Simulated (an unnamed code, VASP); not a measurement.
## One calculation of SiMo5, two programs

```
Si Mo
1.0
     3.19448    0.00000    0.00000
     0.00000    3.19448    0.00000
     0.00000    0.00000    8.96328
Si Mo
1 5
Direct
  0.00000 0.00000 0.00000
  0.00000 0.00000 0.67251
  0.50000 0.50000 0.84300
  0.00000 0.00000 0.32749
  0.50000 0.50000 0.15700
  0.50000 0.50000 0.50000
```

Alike in both runs: functional PBE; k mesh 5 × 5 × 2; occupations gaussian, width 0.2 eV; no spin polarisation.

The unnamed code relaxed the structure, and its values are those at the end. VASP's run is a single point on that final structure, the one shown.

|  | VASP | unnamed code |
| --- | --- | --- |
| version | VASP 6.6.1 | unnamed code |
| potentials or method | VASP PAW PBE potentials, release 64 (Si, Mo_sv) | scalar-relativistic, plane waves, PAW |
| plane-wave cutoff (eV) | 520 | 420 |
| valence electrons in the cell | 74 | 74 |

```csv
,VASP,unnamed code,unnamed code less VASP
gap on the k mesh at the Fermi level (eV),none,none,-
pressure (GPa),0.5,0.1,-0.42
rms of the force components (eV/Å),0.020,0.018,-0.0026
```

A gap of «none» marks a metal or a gap that the smearing closes.

The k mesh is coarse, so the values compare programs but aren't converged.

Run times:

- unnamed code: 21 s of wall time on 1 thread of an Intel Xeon at 2.7 GHz, started by `dft run input.yaml --threads 1 --pin off --max-ram 2560MiB --backend cpu --events-out ev --progress --plain --runs-dir out`.

Each run was timed once on a shared host, so it is rough. The unnamed code's time covers its whole relaxation, of 6 steps. The unnamed code was a development build.
